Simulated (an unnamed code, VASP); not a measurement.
CaF2: VASP beside the unnamed code

The input INCAR:

```
SYSTEM = CaF2
PREC = Accurate
ENCUT = 600
EDIFF = 1E-6
ISMEAR = 0
SIGMA = 0.02
LREAL = .False.
LASPH = .True.
NELM = 120
ALGO = Normal
ISIF = 2
LWAVE = .False.
LCHARG = .True.
GGA = PS
LELF = .True.
LVHAR = .True.
NBANDS = 46
GGA_COMPAT = .False.
```

Contents of KPOINTS:

```
regular mesh
0
Gamma
  9 9 4
  0 0 0
```

Contents of POSCAR:

```
CaF2
1.0
    4.0133718276      0.0000000288      0.0000000000
   -2.0066859388      3.4756819431      0.0000000000
    0.0000000000      0.0000000000      8.9982512414
F Ca
6 3
Direct
    0.0000000000      0.0000000000      0.0043521549
    0.3333333333      0.6666666667      0.1623145117
    0.6666666667      0.3333333333      0.3376854883
    0.0000000000      0.0000000000      0.4956478451
    0.3333333333      0.6666666667      0.6710188216
    0.6666666667      0.3333333333      0.8289811784
    0.6666666667      0.3333333333      0.0833333333
    0.3333333333      0.6666666667      0.4166666667
    0.0000000000      0.0000000000      0.7500000000
```

Input for the unnamed code:

```yaml
crystal:
  lattice:
    - [4.0133718276, 2.88e-08, 0.0]
    - [-2.0066859388, 3.4756819431, 0.0]
    - [0.0, 0.0, 8.9982512414]
  atoms:
    - { symbol: F, position: [0.0, 0.0, 0.0043521549] }
    - { symbol: Ca, position: [0.6666666667, 0.3333333333, 0.0833333333] }
    - { symbol: F, position: [0.3333333333, 0.6666666667, 0.1623145117] }
    - { symbol: F, position: [0.6666666667, 0.3333333333, 0.3376854883] }
    - { symbol: Ca, position: [0.3333333333, 0.6666666667, 0.4166666667] }
    - { symbol: F, position: [0.0, 0.0, 0.4956478451] }
    - { symbol: F, position: [0.3333333333, 0.6666666667, 0.6710188216] }
    - { symbol: Ca, position: [0.0, 0.0, 0.75] }
    - { symbol: F, position: [0.6666666667, 0.3333333333, 0.8289811784] }
basis:
  ecutwfc: 420
kpoints:
  mp_grid: { grid: [9, 9, 4] }
  band_path:
    path:
      - [[0.0, 0.0, 0.0], [0.0, 0.0, 1.5], [0.46773562, -0.23386781, 1.5]]
      - [[0.76613219, -0.53226438, 0.5], [0.5, 0.0, 0.5], [0.0, 0.0, 0.0], [0.76613219, -0.38306609, 0.0]]
      - [[0.61693391, -0.38306609, 1.0], [0.5, -0.5, 1.0], [0.0, 0.0, 0.0]]
    npoints: 10
hamiltonian:
  xc: pbesol
  pseudopotentials: { kind: paw, paw: { folder: soft_1 } }
scf:
  occupations: { method: gaussian, width: 0.02 }
  n_extra_bands: 10
output:
  forces: true
  stress: true
  eigenvalues: true
```

Alike in both runs: task single point; functional PBEsol; k mesh 9 × 9 × 4; occupations gaussian, width 0.02 eV; no spin polarisation.

|  | VASP | unnamed code |
| --- | --- | --- |
| version | VASP 6.6.1 | unnamed code |
| potentials or method | VASP PAW PBE potentials, release 64 (F, Ca_sv) | scalar-relativistic, plane waves, PAW |
| plane-wave cutoff (eV) | 600 | 420 |
| valence electrons in the cell | 72 | 72 |

|  | VASP | unnamed code | unnamed code less VASP |
| --- | --- | --- | --- |
| gap on the k mesh at the Fermi level (eV) | 6.96 | 6.98 | +0.018 |
| least direct gap on the mesh (eV) | 7.16 | 7.18 | +0.017 |
| pressure (GPa) | -3.4 | -3.5 | -0.15 |
| rms of the force components (eV/Å) | 0.009 | 0.000 | -0.0094 |

VASP's potentials were made for PBE, not for PBEsol, and the unnamed code warns of the same on its side.

Run times:

|  | VASP | unnamed code |
| --- | --- | --- |
| wall time | not given | 6.5 s |
| run on | 1 core | 4 threads |
| processor | virtual AMD Turin | AMD EPYC 7R43 (Zen 3) |
| launch command | `mpirun -np 1 vasp_std > vasp.out` | `dft run input.yaml --threads 4 --pin off --max-ram 12288MiB --backend cpu --events-out ev --progress --plain --runs-dir out` |

Each time is that of a single run on a host shared with other jobs, which can slow it. A time includes anything else that the run computed. The unnamed code was a development build.
